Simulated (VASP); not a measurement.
Here is a VASP 6.6.1 calculation.

File INCAR:

```
SYSTEM = Cu
  PREC = Accurate
  ENCUT = 520
  EDIFF = 1E-6
  ISMEAR = -1
  SIGMA = 0.05
  LREAL = .FALSE.
  LASPH = .TRUE.
  NELM = 100
  ALGO = Normal
  ISIF = 2
  LWAVE = .FALSE.
  LCHARG = .FALSE.
  GGA = PS
  NBANDS = 18
```

Contents of KPOINTS:

```
regular mesh
0
G
  11 11 11
  0 0 0
```

File POSCAR:

```
Cu
1.0
    1.1699400613     -3.8279076608      0.0000000000
    1.1699400613      3.8279076608      0.0000000000
    0.0000000000      0.0000000000      2.3929329971
Cu
2
Direct
    0.8670785623      0.1329214377      0.7500000000
    0.1329214377      0.8670785623      0.2500000000
```

Potentials or basis: VASP PAW PBE potentials, release 64 (Cu).

Command:

```sh
$ cat potpaw_PBE.64/Cu/POTCAR > POTCAR
$ mpirun -np 1 vasp_std > vasp.out
```

(1) Estimate the pressure.

(2) Predict the band gap on the k mesh.

Results:

(1) 20.7 GPa.

(2) zero (bands 11 and 12 overlap by 5.74 eV).

Caveat: the cell stands under pressure; the PAW data sets were made with another functional, which shifts forces and pressure a little.

Cost: the PBEsol single point behind this (2 atoms in its input) took 2.5 min (wall time) on one MPI rank of Intel Xeon 8259CL. The host was shared with other jobs, which can slow a run.
